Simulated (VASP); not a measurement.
# Ge in VASP: single point with PBE

Aim: the single point of Ge with PBE.

Everything below comes from runs of VASP 6.6.1. Logs are shortened: lines on timing, memory, paths and dates and some standing lists are left out, and cuts for length are marked.

## (1) The cell of the first run

The cell holds a sheet with vacuum, 2 atoms: a = 4.044 Å, b = 4.044 Å, c = 25.160 Å, α = 90.00°, β = 90.00°, γ = 120.00°.

## (2) Single point, PBE

The input, INCAR:

```
SYSTEM = Ge
  PREC = Accurate
  ENCUT = 410
  EDIFF = 1E-6
  ISMEAR = 0
  SIGMA = 0.03
  LREAL = .FALSE.
  LASPH = .TRUE.
  NELM = 120
  ALGO = Normal
  ISIF = 2
  LWAVE = .FALSE.
  LCHARG = .FALSE.
  LDIPOL = .TRUE.
  IDIPOL = 3
  DIPOL = 0.5 0.5 0.292
  GGA = PE
  NBANDS = 21
  GGA_COMPAT = .FALSE.
  NELMDL = -8
```

The input, KPOINTS:

```
Automatic mesh
0
G
  12 12 1
  0 0 0
```

The input, POSCAR:

```
Ge
1.0
    4.0436245774      0.0000000000      0.0000000000
   -2.0218122887      3.5018816074      0.0000000000
    0.0000000000      0.0000000000     25.1599999975
Ge
2
Direct
    0.3333333333      0.6666666667      0.2782496616
    0.6666666667      0.3333333333      0.3052161573
```

Potentials or basis: VASP PAW PBE potentials, release 64 (Ge_d).

Launch:

```sh
> cat potpaw_PBE.64/Ge_d/POTCAR > POTCAR
> mpirun -np 1 vasp_std > vasp.out
```

OUTCAR:

```text
SYSTEM = Ge
   PREC = Accurate
   ENCUT = 410
   EDIFF = 1E-6
   ISMEAR = 0
   LREAL = .FALSE.
   LASPH = .TRUE.
   NELM = 120
   ISIF = 2
   GGA = PE
   NELMDL = -8

 ion  position               nearest neighbor table
   1  0.333  0.667  0.278-   2 2.43   2 2.43   2 2.43
   2  0.667  0.333  0.305-   1 2.43   1 2.43   1 2.43

  LATTYP: Found a hexagonal cell.
 ALAT       =     4.0436245774
 C/A-ratio  =     6.2221404376

  Lattice vectors:

 A1 = (   4.0436245774,   0.0000000000,   0.0000000000)
 A2 = (  -2.0218122887,   3.5018816074,   0.0000000000)
 A3 = (   0.0000000000,   0.0000000000,  25.1599999975)

Analysis of symmetry for initial positions (statically):
=====================================================================
 Subroutine PRICEL returns:
 Original cell was already a primitive cell.

 Routine SETGRP: Setting up the symmetry group for a
 hexagonal supercell.

 Subroutine GETGRP returns: Found 12 space group operations
 (whereof  6 operations were pure point group operations)
 out of a pool of 24 trial point group operations.

The static configuration has the point symmetry C_3v.
 The point group associated with its full space group is D_3d.

Analysis of symmetry for dynamics (positions and initial velocities):
=====================================================================
 Subroutine PRICEL returns:
 Original cell was already a primitive cell.

 Routine SETGRP: Setting up the symmetry group for a
 hexagonal supercell.

 Subroutine GETGRP returns: Found 12 space group operations
 (whereof  6 operations were pure point group operations)
 out of a pool of 24 trial point group operations.

The dynamic configuration has the point symmetry C_3v.
 The point group associated with its full space group is D_3d.

 Subroutine INISYM returns: Found 12 space group operations
 (whereof  6 operations are pure point group operations),
 and found     1 'primitive' translations

----------------------------------------------------------------------------------------

                                     Primitive cell

  volume of cell :     356.2730

  direct lattice vectors                    reciprocal lattice vectors
     4.043624577  0.000000000  0.000000000     0.247302879  0.142780384  0.000000000
    -2.021812289  3.501881607  0.000000000     0.000000000  0.285560768  0.000000000
     0.000000000  0.000000000 25.159999998     0.000000000  0.000000000  0.039745628

  length of vectors
     4.043624577  4.043624577 25.159999998     0.285560768  0.285560768  0.039745628

  position of ions in fractional coordinates (direct lattice)
     0.333333333  0.666666667  0.278249662
     0.666666667  0.333333333  0.305216157

  ion indices of the primitive-cell ions
   primitive index   ion index
                 1           1
                 2           2

----------------------------------------------------------------------------------------

 KPOINTS: Automatic mesh

Automatic generation of k-mesh.
 Grid dimensions read from file:
 generate k-points for:   12   12    1

 Generating k-lattice:

  Cartesian coordinates                     Fractional coordinates (reciprocal lattice)
     0.020608573  0.011898365  0.000000000     0.083333333  0.000000000  0.000000000
     0.000000000  0.023796731  0.000000000     0.000000000  0.083333333  0.000000000
     0.000000000  0.000000000  0.039745628     0.000000000  0.000000000  1.000000000

  Length of vectors
     0.023796731  0.023796731  0.039745628

  Shift w.r.t. Gamma in fractional coordinates (k-lattice)
     0.000000000  0.000000000  0.000000000

 Subroutine IBZKPT returns following result:
 ===========================================

 Found     19 irreducible k-points:

 Following reciprocal coordinates:
            Coordinates               Weight
  0.000000  0.000000  0.000000      1.000000
  0.083333  0.000000  0.000000      6.000000
  0.166667  0.000000  0.000000      6.000000
  0.250000  0.000000  0.000000      6.000000
  0.333333 -0.000000  0.000000      6.000000
  0.416667 -0.000000  0.000000      6.000000
[... 11 lines left out ...]
  0.333333  0.250000  0.000000     12.000000
  0.333333  0.333333  0.000000      2.000000
   k-points           NKPTS =     19   k-points in BZ     NKDIM =     19   number of bands    NBANDS=     21
   number of dos      NEDOS =    301   number of ions     NIONS =      2
   total plane-waves  NPLWV = 131712
   dimension x,y,z NGX =    28 NGY =   28 NGZ =  168
   dimension x,y,z NGXF=    56 NGYF=   56 NGZF=  336
   ions per type =               2
   NGX,Y,Z   is equivalent  to a cutoff of  11.51, 11.51, 11.10 a.u.
   NGXF,Y,Z  is equivalent  to a cutoff of  23.02, 23.02, 22.20 a.u.
 SYSTEM =  Ge
   PREC   = accura    normal or accurate (medium, high low for compatibility)
   ISTART =      0    job   : 0-new  1-cont  2-samecut
   ICHARG =      2    charge: 1-file 2-atom 10-const
   ISPIN  =      1    spin polarized calculation?
   LNONCOLLINEAR =      F non collinear calculations
   LSORBIT =      F    spin-orbit coupling
   LASPH  =      T    aspherical Exc in radial PAW
   ENCUT  =  410.0 eV  30.13 Ry    5.49 a.u.   6.68  6.68 41.54*2*pi/ulx,y,z
   NELM   =    120;   NELMIN=  2; NELMDL= -8     # of ELM steps
   EDIFF  = 0.1E-05   stopping-criterion for ELM
   LREAL  =      F    real-space projection
   EDIFFG = 0.1E-04   stopping-criterion for IOM
   NSW    =      0    number of steps for IOM
   IBRION =     -1    ionic relax: 0-MD 1-quasi-New 2-CG
   NFREE  =      0    steps in history (QN), initial steepest desc. (CG)
   ISIF   =      2    stress and relaxation
   ISYM   =      2    0-nonsym 1-usesym 2-fastsym
   POTIM  = 0.5000    time-step for ionic-motion
   TEBEG  =    0.0;   TEEND  =   0.0 temperature during run
   PSTRESS=    0.0 pullay stress
   NELECT =      28.0000    total number of electrons
   NUPDOWN=      -1.0000    fix difference up-down
   EMIN   =  10.00;   EMAX   =-10.00  energy-range for DOS
   EFERMI =   0.00;   METHOD = LEGACY
   ISMEAR =     0;   SIGMA  =   0.03  broadening in eV -4-tet -1-fermi 0-gaus
   EFERMI_NEDOS =   21; number of points for ismear=-14 and -15
   IALGO  =     38    algorithm
   IMIX   =      4    mixing-type and parameters
     AMIX     =   0.40;   BMIX     =  1.00
     AMIX_MAG =   1.60;   BMIX_MAG =  1.00
  volume/ion in A,a.u.               =     178.14      1202.12
  Fermi-wavevector in a.u.,A,eV,Ry     =   0.701240  1.325151  6.690491  0.491737
  Thomas-Fermi vector in A             =   1.785612
   LORBIT       =      0    0 simple, 1 ext, 2 COOP (PROOUT), +10 PAW based schemes
   GGA     = PE    functional components
   LHFCALC =     F    Hartree Fock is set to
   AEXX    =    0.0000 exact exchange contribution
   IVDW    =     0    specifies the selected vdW correction
   LEPSILON=     F    determine dielectric tensor
   LRPA    =     F    only Hartree local field effects (RPA)
 non-spin polarized calculation
 Gauss-broadening in eV      SIGMA  =   0.03
  energy-cutoff  :      410.00
  volume of cell :      356.27
 maximum number of plane-waves:      6755
 NGX is ok and might be reduce to    28

 dipolmoment           0.000000      0.000000     -0.000002 electrons x Angstroem

 number of electron      27.9999978 magnetization

 dipolmoment           0.000000      0.000000      0.000000 electrons x Angstroem

 Free energy of the ion-electron system (eV)
  ---------------------------------------------------
  ext. energy  EPLUGINS =         0.00000000
  ---------------------------------------------------
  free energy    TOTEN  =        -8.07675190 eV

  energy without entropy =       -8.07628175  energy(sigma->0) =       -8.07651683

 E-fermi :  -3.3016     XC(G=0):  -1.8240

 val. band max:       -3.3015911550   @ k =   0.3333   0.3333   0.0000
 cond. band min:      -3.3015910763   @ k =   0.3333   0.3333   0.0000
 fundamental gap:      0.0000000787
 Fermi energy:        -3.3015911157

 k-point     1 :       0.0000    0.0000    0.0000
  band No.  band energies     occupation
      1     -27.8184      2.00000
      2     -27.8184      2.00000
      3     -27.7714      2.00000
      4     -27.7711      2.00000
      5     -27.7711      2.00000
      6     -27.7018      2.00000
[... 13 lines left out ...]
     20       1.1593      0.00000
     21       1.6262      0.00000

 k-point     2 :       0.0833    0.0000    0.0000
  band No.  band energies     occupation
      1     -27.8224      2.00000
      2     -27.8212      2.00000
      3     -27.7810      2.00000
      4     -27.7672      2.00000
      5     -27.7589      2.00000
      6     -27.6975      2.00000
[... 13 lines left out ...]
     20       1.2380      0.00000
     21       1.6778      0.00000

 k-point     3 :       0.1667    0.0000    0.0000
  band No.  band energies     occupation
      1     -27.8302      2.00000
      2     -27.8271      2.00000
      3     -27.7900      2.00000
      4     -27.7584      2.00000
      5     -27.7461      2.00000
      6     -27.6855      2.00000
[... 13 lines left out ...]
     20       1.5758      0.00000
     21       1.8205      0.00000

 k-point     4 :       0.2500    0.0000    0.0000
  band No.  band energies     occupation
      1     -27.8364      2.00000
      2     -27.8326      2.00000
      3     -27.7994      2.00000
      4     -27.7495      2.00000
      5     -27.7366      2.00000
      6     -27.6688      2.00000
[... 13 lines left out ...]
     20       2.4067      0.00000
     21       2.5661      0.00000

 k-point     5 :       0.3333   -0.0000    0.0000
  band No.  band energies     occupation
      1     -27.8385      2.00000
      2     -27.8363      2.00000
      3     -27.8091      2.00000
      4     -27.7429      2.00000
      5     -27.7319      2.00000
      6     -27.6551      2.00000
[... 13 lines left out ...]
     20       3.1092      0.00000
     21       3.2365      0.00000

 k-point     6 :       0.4167   -0.0000    0.0000
  band No.  band energies     occupation
      1     -27.8383      2.00000
      2     -27.8367      2.00000
      3     -27.8181      2.00000
      4     -27.7395      2.00000
      5     -27.7308      2.00000
      6     -27.6548      2.00000
[... 13 lines left out ...]
     20       3.5311      0.00000
     21       3.5603      0.00000

 k-point     7 :       0.5000    0.0000    0.0000
  band No.  band energies     occupation
      1     -27.8389      2.00000
      2     -27.8342      2.00000
      3     -27.8231      2.00000
      4     -27.7385      2.00000
      5     -27.7308      2.00000
      6     -27.6561      2.00000
[... 13 lines left out ...]
     20       3.7255      0.00000
     21       3.9225      0.00000
[... 171 lines left out ...]
      1     -27.8521      2.00000
      2     -27.8312      2.00000
      3     -27.8198      2.00000
      4     -27.7388      2.00000
      5     -27.7050      2.00000
      6     -27.6607      2.00000
[... 13 lines left out ...]
     20       3.5470      0.00000
     21       3.7065      0.00000

 k-point    16 :       0.4167    0.1667    0.0000
  band No.  band energies     occupation
      1     -27.8536      2.00000
      2     -27.8290      2.00000
      3     -27.8238      2.00000
      4     -27.7356      2.00000
      5     -27.7063      2.00000
      6     -27.6594      2.00000
[... 13 lines left out ...]
     20       4.1742      0.00000
     21       4.3467      0.00000

 k-point    17 :       0.2500    0.2500    0.0000
  band No.  band energies     occupation
      1     -27.8550      2.00000
      2     -27.8312      2.00000
      3     -27.8190      2.00000
      4     -27.7390      2.00000
      5     -27.6910      2.00000
      6     -27.6680      2.00000
[... 13 lines left out ...]
     20       3.2847      0.00000
     21       3.5191      0.00000

 k-point    18 :       0.3333    0.2500    0.0000
  band No.  band energies     occupation
      1     -27.8593      2.00000
      2     -27.8285      2.00000
      3     -27.8237      2.00000
      4     -27.7338      2.00000
      5     -27.6853      2.00000
      6     -27.6662      2.00000
[... 13 lines left out ...]
     20       3.7811      0.00000
     21       4.1191      0.00000

 k-point    19 :       0.3333    0.3333    0.0000
  band No.  band energies     occupation
      1     -27.8621      2.00000
      2     -27.8263      2.00000
      3     -27.8263      2.00000
      4     -27.7316      2.00000
      5     -27.6687      2.00000
      6     -27.6687      2.00000
[... 13 lines left out ...]
     20       3.5463      0.00000
     21       3.7270      0.00000

------------------------ aborting loop because EDIFF is reached ----------------------------------------

 vacuum level on the upper side and lower side of the slab       (xc-potential included)        -0.007        -0.007

  FORCE on cell =-STRESS in cart. coord.  units (eV):
  Direction    XX          YY          ZZ          XY          YZ          ZX
  --------------------------------------------------------------------------------------
  -------------------------------------------------------------------------------------
  Total       -0.1250029     -0.1250029     -0.1094802      0.0000000      0.0000000     -0.0000000
  in kB       -0.5621440     -0.5621440     -0.4923380      0.0000000      0.0000000     -0.0000000
  external PRESSURE =      -0.5388754 kB  Pullay stress =       0.0000000 kB

 VOLUME and BASIS-vectors are now :
 -----------------------------------------------------------------------------
  energy-cutoff  :      410.00
  volume of cell :      356.27
      direct lattice vectors                 reciprocal lattice vectors
     4.043624577  0.000000000  0.000000000     0.247302879  0.142780384  0.000000000
    -2.021812289  3.501881607  0.000000000     0.000000000  0.285560768  0.000000000
     0.000000000  0.000000000 25.159999998     0.000000000  0.000000000  0.039745628

 POSITION                                       TOTAL-FORCE (eV/Angst)
 -----------------------------------------------------------------------------------
     -0.00000      2.33459      7.00076        -0.000000      0.000000     -0.001204
      2.02181      1.16729      7.67924         0.000000     -0.000000      0.001204
 -----------------------------------------------------------------------------------
    total drift:                               -0.000000      0.000000     -0.000080

  FREE ENERGIE OF THE ION-ELECTRON SYSTEM (eV)
  ---------------------------------------------------
  free  energy   TOTEN  =        -8.0767519043 eV

  energy  without entropy=       -8.0762817463  energy(sigma->0) =       -8.07651683

 vacuum level on the upper side and lower side of the slab         1.160         1.160
```

Run time: 2.9 min. Hardware: 1 thread of Intel Xeon (Emerald Rapids), shared host; peak memory 0.37 GiB.

What came out:

```
Free energy            : -8.0768 eV
Band gap on the k mesh : zero (filled and empty bands touch)
```
